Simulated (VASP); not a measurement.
BaS:

```
Ba S
1.0
     0.00000    3.21191    3.21191
     3.21191    0.00000    3.21191
     3.21191    3.21191    0.00000
Ba S
1 1
Direct
  0.00000 0.00000 0.00000
  0.50000 0.50000 0.50000
```

Base run:

* Program: VASP 6.6.1
* Functional: PBEsol
* Potentials or basis: VASP PAW PBE potentials, release 64 (Ba_sv, S)
* Cutoff: 520 eV
* k mesh: 6 × 6 × 6
* Occupations: gaussian, width 0.01 eV
* Spin: no spin polarisation

Its results: band gap on the k mesh 2.01 eV (least direct gap 2.16 eV); pressure -1.2 GPa.

Q: The run is repeated on the same cell with these changes: k mesh from 6 × 6 × 6, through Γ to 6 × 6 × 6, shifted; further incar settings from ALGO = Normal; EDIFF = 1e-06; NBANDS = 15 to ALGO = Normal; EDIFF = 1e-07; NBANDS = 15; ISYM = 0. What comes out?

A: Band gap on the k mesh 2.29 eV (least direct gap 2.41 eV); pressure -1.2 GPa.

Caveats: the PAW data sets were made with another functional, which shifts forces and pressure a little; spin-orbit coupling is left out, which moves the levels of the heavy elements; a shifted mesh leaves out Γ, where band edges can lie (at least some runs).

A k mesh can miss the band edges.

Run times: of two timed runs behind this (PBEsol single point; inputs of 2 atoms), the shorter took 17 s of wall time and the longer 10 min, on one MPI rank of AMD EPYC 7R13 (Zen 3) or virtual AMD Turin. Launch command: `mpirun -np 1 vasp_std > vasp.out`. The hosts were shared with other jobs, which can slow a run.
